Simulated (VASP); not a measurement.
# P (Im-3m) in VASP: a series of runs

P is run at these levels: LDA, PBEsol; tasks: single point.

All numbers are computed with VASP 6.6.1; they aren't measurements. Logs are shortened: lines on timing, memory, paths and dates and some standing lists are left out, and cuts for length are marked.

**1. The cell of the first run**

The structure is cubic, space group Im-3m (No. 229). Conventional cell: a = 2.536 Å, b = 2.536 Å, c = 2.536 Å, α = 90.00°, β = 90.00°, γ = 90.00°. Within 2.9 Å of P (site symmetry m-3m) lie 14 P at 2.20 to 2.54 Å.

This isn't the form of P at room conditions, which is orthorhombic.

**2. Single point, LDA (8.15 Å³/atom)**

The input, INCAR:

```
PREC = Accurate
ENCUT = 500
EDIFF = 1E-6
ISMEAR = -1
SIGMA = 0.05
LREAL = False
LASPH = True
NELM = 120
ALGO = Normal
ISIF = 2
LWAVE = False
LCHARG = False
GGA = CA
NBANDS = 8
GGA_COMPAT = False
```

The input, KPOINTS:

```
Automatic mesh
0
Gamma
  17 17 17
```

The input, POSCAR:

```
P
1.0
   -1.2678939286      1.2678939286      1.2678939286
    1.2678939286     -1.2678939286      1.2678939286
    1.2678939286      1.2678939286     -1.2678939286
P
1
Direct
    0.0000000000      0.0000000000      0.0000000000
```

Potentials or basis: VASP PAW LDA potentials, release 64 (P).

Started as:

```
cat potpaw_LDA.64/P/POTCAR > POTCAR
mpirun -np 1 vasp_std > vasp.out
```

OUTCAR:

```text
PREC = Accurate
   ENCUT = 500
   EDIFF = 1E-6
   ISMEAR = -1
   LREAL = False
   LASPH = True
   NELM = 120
   ISIF = 2
   GGA = CA

 ion  position               nearest neighbor table
   1  0.000  0.000  0.000-

  LATTYP: Found a body centered cubic cell.
 ALAT       =     2.5357878572

  Lattice vectors:

 A1 = (  -1.2678939286,   1.2678939286,   1.2678939286)
 A2 = (   1.2678939286,  -1.2678939286,   1.2678939286)
 A3 = (   1.2678939286,   1.2678939286,  -1.2678939286)

Analysis of symmetry for initial positions (statically):
=====================================================================
 Subroutine PRICEL returns:
 Original cell was already a primitive cell.

 Routine SETGRP: Setting up the symmetry group for a
 body centered cubic supercell.

 Subroutine GETGRP returns: Found 48 space group operations
 (whereof 48 operations were pure point group operations)
 out of a pool of 48 trial point group operations.

The static configuration has the point symmetry O_h .

Analysis of symmetry for dynamics (positions and initial velocities):
=====================================================================
 Subroutine PRICEL returns:
 Original cell was already a primitive cell.

 Routine SETGRP: Setting up the symmetry group for a
 body centered cubic supercell.

 Subroutine GETGRP returns: Found 48 space group operations
 (whereof 48 operations were pure point group operations)
 out of a pool of 48 trial point group operations.

The dynamic configuration has the point symmetry O_h .

 Subroutine INISYM returns: Found 48 space group operations
 (whereof 48 operations are pure point group operations),
 and found     1 'primitive' translations

----------------------------------------------------------------------------------------

                                     Primitive cell

  volume of cell :       8.1528

  direct lattice vectors                    reciprocal lattice vectors
    -1.267893929  1.267893929  1.267893929     0.000000000  0.394354755  0.394354755
     1.267893929 -1.267893929  1.267893929     0.394354755  0.000000000  0.394354755
     1.267893929  1.267893929 -1.267893929     0.394354755  0.394354755  0.000000000

  length of vectors
     2.196056703  2.196056703  2.196056703     0.557701843  0.557701843  0.557701843

  position of ions in fractional coordinates (direct lattice)
     0.000000000  0.000000000  0.000000000

  ion indices of the primitive-cell ions
   primitive index   ion index
                 1           1

----------------------------------------------------------------------------------------

 KPOINTS: Automatic mesh

Automatic generation of k-mesh.
 Grid dimensions read from file:
 generate k-points for:   17   17   17

 Generating k-lattice:

  Cartesian coordinates                     Fractional coordinates (reciprocal lattice)
     0.000000000  0.023197339  0.023197339     0.058823529  0.000000000  0.000000000
     0.023197339  0.000000000  0.023197339     0.000000000  0.058823529  0.000000000
     0.023197339  0.023197339  0.000000000     0.000000000  0.000000000  0.058823529

  Length of vectors
     0.032805991  0.032805991  0.032805991

  Shift w.r.t. Gamma in fractional coordinates (k-lattice)
     0.000000000  0.000000000  0.000000000

 Subroutine IBZKPT returns following result:
 ===========================================

 Found    165 irreducible k-points:

 Following reciprocal coordinates:
            Coordinates               Weight
  0.000000  0.000000  0.000000      1.000000
  0.058824  0.000000  0.000000     12.000000
  0.117647  0.000000  0.000000     12.000000
  0.176471  0.000000  0.000000     12.000000
  0.235294  0.000000  0.000000     12.000000
  0.294118  0.000000  0.000000     12.000000
[... 16 lines left out ...]
  0.411765  0.117647  0.000000     48.000000
  0.176471  0.176471  0.000000     24.000000
 [... further k-points ...]
   k-points           NKPTS =    165   k-points in BZ     NKDIM =    165   number of bands    NBANDS=      8
   number of dos      NEDOS =    301   number of ions     NIONS =      1
   total plane-waves  NPLWV =   4096
   dimension x,y,z NGX =    16 NGY =   16 NGZ =   16
   dimension x,y,z NGXF=    32 NGYF=   32 NGZF=   32
   ions per type =               1
   NGX,Y,Z   is equivalent  to a cutoff of  12.11, 12.11, 12.11 a.u.
   NGXF,Y,Z  is equivalent  to a cutoff of  24.22, 24.22, 24.22 a.u.
 SYSTEM =  unknown system
   PREC   = accura    normal or accurate (medium, high low for compatibility)
   ISTART =      0    job   : 0-new  1-cont  2-samecut
   ICHARG =      2    charge: 1-file 2-atom 10-const
   ISPIN  =      1    spin polarized calculation?
   LNONCOLLINEAR =      F non collinear calculations
   LSORBIT =      F    spin-orbit coupling
   LASPH  =      T    aspherical Exc in radial PAW
   ENCUT  =  500.0 eV  36.75 Ry    6.06 a.u.   4.00  4.00  4.00*2*pi/ulx,y,z
   NELM   =    120;   NELMIN=  2; NELMDL= -5     # of ELM steps
   EDIFF  = 0.1E-05   stopping-criterion for ELM
   LREAL  =      F    real-space projection
   EDIFFG = 0.1E-04   stopping-criterion for IOM
   NSW    =      0    number of steps for IOM
   IBRION =     -1    ionic relax: 0-MD 1-quasi-New 2-CG
   NFREE  =      0    steps in history (QN), initial steepest desc. (CG)
   ISIF   =      2    stress and relaxation
   ISYM   =      2    0-nonsym 1-usesym 2-fastsym
   POTIM  = 0.5000    time-step for ionic-motion
   TEBEG  =    0.0;   TEEND  =   0.0 temperature during run
   PSTRESS=    0.0 pullay stress
   NELECT =       5.0000    total number of electrons
   NUPDOWN=      -1.0000    fix difference up-down
   EMIN   =  10.00;   EMAX   =-10.00  energy-range for DOS
   EFERMI =   0.00;   METHOD = LEGACY
   ISMEAR =    -1;   SIGMA  =   0.05  broadening in eV -4-tet -1-fermi 0-gaus
   EFERMI_NEDOS =   21; number of points for ismear=-14 and -15
   IALGO  =     38    algorithm
   IMIX   =      4    mixing-type and parameters
     AMIX     =   0.40;   BMIX     =  1.00
     AMIX_MAG =   1.60;   BMIX_MAG =  1.00
  volume/ion in A,a.u.               =       8.15        55.02
  Fermi-wavevector in a.u.,A,eV,Ry     =   1.390898  2.628416 26.321789  1.934597
  Thomas-Fermi vector in A             =   2.514789
   LORBIT       =      0    0 simple, 1 ext, 2 COOP (PROOUT), +10 PAW based schemes
   GGA     = CA    functional components
   LHFCALC =     F    Hartree Fock is set to
   AEXX    =    0.0000 exact exchange contribution
   IVDW    =     0    specifies the selected vdW correction
   LEPSILON=     F    determine dielectric tensor
   LRPA    =     F    only Hartree local field effects (RPA)
 non-spin polarized calculation
  energy-cutoff  :      500.00
  volume of cell :        8.15
 maximum number of plane-waves:       228
   NGX =  7   NGY =  7   NGZ =  7

 number of electron       4.9999999 magnetization

 Free energy of the ion-electron system (eV)
  ---------------------------------------------------
  ext. energy  EPLUGINS =         0.00000000
  ---------------------------------------------------
  free energy    TOTEN  =        -3.78453201 eV

  energy without entropy =       -3.78141386  energy(sigma->0) =       -3.78297294

 E-fermi :  20.0223     XC(G=0): -14.1657

 val. band max:       20.0182842291   @ k =   0.2941   0.1176   0.1176
 cond. band min:      20.0238499975   @ k =   0.4118   0.1176   0.0588
 fundamental gap:      0.0055657684
 Fermi energy:        20.0222826745

 k-point     1 :       0.0000    0.0000    0.0000
  band No.  band energies     occupation
      1      -3.5775      2.00000
      2      33.7370      0.00000
      3      33.7370      0.00000
      4      33.7370      0.00000
      5      34.5529      0.00000
      6      34.5529      0.00000
      7      34.5529      0.00000
      8      39.3848      0.00000

 k-point     2 :       0.0588    0.0000    0.0000
  band No.  band energies     occupation
      1      -3.4241      2.00000
      2      31.4882      0.00000
      3      32.0971      0.00000
      4      33.2225      0.00000
      5      34.2334      0.00000
      6      35.9280      0.00000
      7      36.4569      0.00000
      8      38.2211      0.00000

 k-point     3 :       0.1176    0.0000    0.0000
  band No.  band energies     occupation
      1      -2.9645      2.00000
      2      28.1670      0.00000
      3      30.3700      0.00000
      4      32.0285      0.00000
      5      33.3972      0.00000
      6      36.0554      0.00000
      7      37.9002      0.00000
      8      38.9730      0.00000

 k-point     4 :       0.1765    0.0000    0.0000
  band No.  band energies     occupation
      1      -2.2008      2.00000
      2      24.5598      0.00000
      3      28.8903      0.00000
      4      30.6532      0.00000
      5      32.3308      0.00000
      6      34.9006      0.00000
      7      39.1095      0.00000
      8      39.7076      0.00000

 k-point     5 :       0.2353    0.0000    0.0000
  band No.  band energies     occupation
      1      -1.1364      2.00000
      2      20.9705      0.00000
      3      27.6637      0.00000
      4      29.3602      0.00000
      5      31.2751      0.00000
      6      33.8427      0.00000
      7      40.4339      0.00000
      8      40.5251      0.00000
[... 177 lines left out ...]
 k-point    22 :       0.3529    0.1176    0.0000
  band No.  band energies     occupation
      1       4.2506      2.00000
      2      11.7296      2.00000
      3      21.1617      0.00000
      4      25.7234      0.00000
      5      31.7081      0.00000
      6      35.5319      0.00000
      7      41.5543      0.00000
      8      46.1868      0.00000

 k-point    23 :       0.4118    0.1176    0.0000
  band No.  band energies     occupation
      1       6.4257      2.00000
      2       9.0241      2.00000
      3      20.8893      0.00000
      4      25.4651      0.00000
      5      31.4529      0.00000
      6      35.4206      0.00000
      7      43.0158      0.00000
      8      45.2961      0.00000

 k-point    24 :       0.1765    0.1765    0.0000
  band No.  band energies     occupation
      1       0.5255      2.00000
      2      19.8507      1.93736
      3      20.4169      0.00075
      4      26.9344      0.00000
      5      34.6014      0.00000
      6      34.9331      0.00000
      7      40.9948      0.00000
      8      42.1728      0.00000

 [... further k-points ...]

------------------------ aborting loop because EDIFF is reached ----------------------------------------

  FORCE on cell =-STRESS in cart. coord.  units (eV):
  Direction    XX          YY          ZZ          XY          YZ          ZX
  --------------------------------------------------------------------------------------
  -------------------------------------------------------------------------------------
  Total        7.8654857      7.8654857      7.8654857      0.0000000      0.0000000      0.0000000
  in kB     1545.7076901   1545.7076901   1545.7076901      0.0000000      0.0000000      0.0000000
  external PRESSURE =    1545.7076901 kB  Pullay stress =       0.0000000 kB

 VOLUME and BASIS-vectors are now :
 -----------------------------------------------------------------------------
  energy-cutoff  :      500.00
  volume of cell :        8.15
      direct lattice vectors                 reciprocal lattice vectors
    -1.267893929  1.267893929  1.267893929     0.000000000  0.394354755  0.394354755
     1.267893929 -1.267893929  1.267893929     0.394354755  0.000000000  0.394354755
     1.267893929  1.267893929 -1.267893929     0.394354755  0.394354755  0.000000000

 POSITION                                       TOTAL-FORCE (eV/Angst)
 -----------------------------------------------------------------------------------
      0.00000      0.00000      0.00000         0.000000     -0.000000     -0.000000
 -----------------------------------------------------------------------------------
    total drift:                               -0.000000      0.000000      0.000000

  FREE ENERGIE OF THE ION-ELECTRON SYSTEM (eV)
  ---------------------------------------------------
  free  energy   TOTEN  =        -3.7845320148 eV

  energy  without entropy=       -3.7814138561  energy(sigma->0) =       -3.78297294
```

It took 3.4 s on 1 thread of Intel Xeon (Emerald Rapids), shared host; peak memory 0.11 GiB.

Results:

```
Free energy            : -3.7845 eV
Pressure               : 154.6 GPa
Band gap on the k mesh : zero (an odd number of electrons rules out a gap without spin polarisation)
```

Caveat: the cell stands under pressure; an odd number of electrons without spin polarisation forces a metal; a magnetic or distorted state may lie lower.

[end of part 1 of 2]

The gap in the log of VASP goes by the Fermi energy; the results here count the filled bands.